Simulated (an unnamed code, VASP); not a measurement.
Two plane-wave programs on W

```
CELL_PARAMETERS angstrom
6.31875 0.00000 0.00000
0.00000 6.31875 0.00000
0.00000 0.00000 25.83236
ATOMIC_POSITIONS crystal
W 0.25000 0.75000 0.30969
W 0.25000 0.25000 0.30969
W 0.75000 0.75000 0.30969
W 0.75000 0.25000 0.30969
W 0.50000 0.50000 0.37084
W 0.50000 0.00000 0.37084
W 0.00000 0.50000 0.37084
W 0.00000 0.00000 0.37084
W 0.74766 0.25000 0.43349
W 0.75258 0.74985 0.43572
W 0.24978 0.24996 0.43370
W 0.25178 0.75008 0.43461
W 0.00003 0.00821 0.49335
W 0.00071 0.49261 0.49318
W 0.49922 0.99660 0.48992
W 0.49824 0.50280 0.48991
```

Alike in both runs: task single point; functional PBE; dispersion D3(BJ); k mesh 3 × 3 × 1; occupations gaussian, width 0.1 eV; no spin polarisation.

|  | VASP | unnamed code |
| --- | --- | --- |
| version | VASP 6.6.1 | unnamed code |
| potentials or method | VASP PAW PBE potentials, release 64 (W_sv) | scalar-relativistic, plane waves, PAW |
| plane-wave cutoff (eV) | 520 | 420 |
| valence electrons in the cell | 224 | 224 |

The unnamed code gave:

| Property | Result |
| --- | --- |
| gap on the k mesh at the Fermi level (eV) | none |
| rms of the force components (eV/Å) | 0.786 |
| work function, face that differs most (eV) | 4.04 |

Task: Which values does VASP return?

Result: gap on the k mesh at the Fermi level (eV): none; rms of the force components (eV/Å): 0.781; work function, face that differs most (eV): 4.04.

Atom by atom the forces differ by 0.016 eV/Å (rms over components). A gap of «none» marks a metal or a gap that the smearing closes.

Spin-orbit coupling is off throughout.

Cost of the runs:

|  | VASP | unnamed code |
| --- | --- | --- |
| wall time | not given | 7.6 s |
| run on | 1 core | 8 threads |
| processor | Intel Xeon Platinum 8375C (Ice Lake) | Intel Xeon 6975P-C (Granite Rapids) |
| launch command | `mpirun -np 1 vasp_std > vasp.out` | `dft run input.yaml --threads 8 --pin off --max-ram 20480MiB --backend cpu --events-out ev --progress --plain --runs-dir out` |

Each time is that of a single run on a shared host, so it is rough. A run may also have computed things that aren't shown. The unnamed code was a development build.
